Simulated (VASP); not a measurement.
Si2Mo: relaxation of cell and atoms with PBE

The system is Si2Mo.

```xyz
3
Lattice="-1.6053 1.6053 3.9436 1.6053 -1.6053 3.9436 1.6053 1.6053 -3.9436" Properties=species:S:1:pos:R:3 pbc="T T T"
Si    0.0000    0.0000    2.6264
Si    0.0000    0.0000    5.2607
Mo    0.0000    0.0000    0.0000
```

- Program: VASP 6.6.1
- Task: relaxation of cell and atoms
- Functional: PBE
- Potentials or basis: VASP PAW PBE potentials, release 64 (Si, Mo_sv)
- Cutoff: 600 eV
- k mesh: 14 × 14 × 14
- Occupations: gaussian, width 0.05 eV
- Spin: no spin polarisation
- Dipole correction: no
- Further INCAR settings: ALGO = Normal; EDIFF = 1e-06; IBRION = 2; EDIFFG = -0.01; NSW = 80; ISIF = 3

```yaml
Relaxed_volume: 13.59 Å³/atom
Relaxed_cell: a = 4.547 Å, b = 4.547 Å, c = 4.547 Å, α = 138.56°, β = 138.56°, γ = 60.05°
Space_group_after_relaxing_to_0.1_Å: I4/mmm (No. 139)
Energy_gained_by_relaxing: 1.8 meV/atom
Ionic_steps: 5
Pressure_after_relaxing: 0.0 GPa
Band_gap_on_the_k_mesh: zero (bands 11 and 12 overlap by 0.95 eV)
```

Step by step:
```csv
step,energy change (eV),largest force (eV/Å),pressure (GPa),volume (Å³)
1,0.0000,0.2993,0.25,40.65
2,-0.0052,0.0367,-0.05,40.77
3,-0.0052,0.0350,-0.05,40.77
4,-0.0055,0.0104,0.03,40.76
5,-0.0055,0.0001,0.02,40.76
```

Final structure:
```cif
data_structure
_symmetry_space_group_name_H-M 'P 1'
_symmetry_Int_Tables_number 1
_cell_length_a 4.5471
_cell_length_b 4.5471
_cell_length_c 4.5471
_cell_angle_alpha 138.558
_cell_angle_beta 138.558
_cell_angle_gamma 60.050
_cell_volume 40.76
loop_
_atom_site_label
_atom_site_type_symbol
_atom_site_fract_x
_atom_site_fract_y
_atom_site_fract_z
_atom_site_occupancy
Si1 Si 0.33509 0.33509 0.00000 1
Si2 Si 0.66491 0.66491 0.00000 1
Mo1 Mo 0.00000 0.00000 0.00000 1
```

Levels at points of the mesh, in eV from the Fermi level:
```tsv
k point	band 8	band 9	band 10	band 11	band 12	band 13	band 14	band 15
(0.00, 0.00, 0.00)	-3.03	-2.63	-2.63	0.31	3.02	3.20	3.42	3.42
(0.50, 0.00, 0.00)	-4.50	-2.59	-2.57	-0.54	2.16	3.03	3.92	4.12
(0.50, 0.50, 0.00)	-5.25	-4.43	-3.04	-1.26	2.21	2.62	3.05	3.26
(0.50, 0.50, 0.50)	-2.20	-0.61	-0.61	-0.53	-0.53	0.44	4.65	4.93
```

It took 10 min on 1 thread of AMD EPYC 7R43 64-Core Processor (Zen 3), with other jobs on the host, peak memory 0.3 GiB.
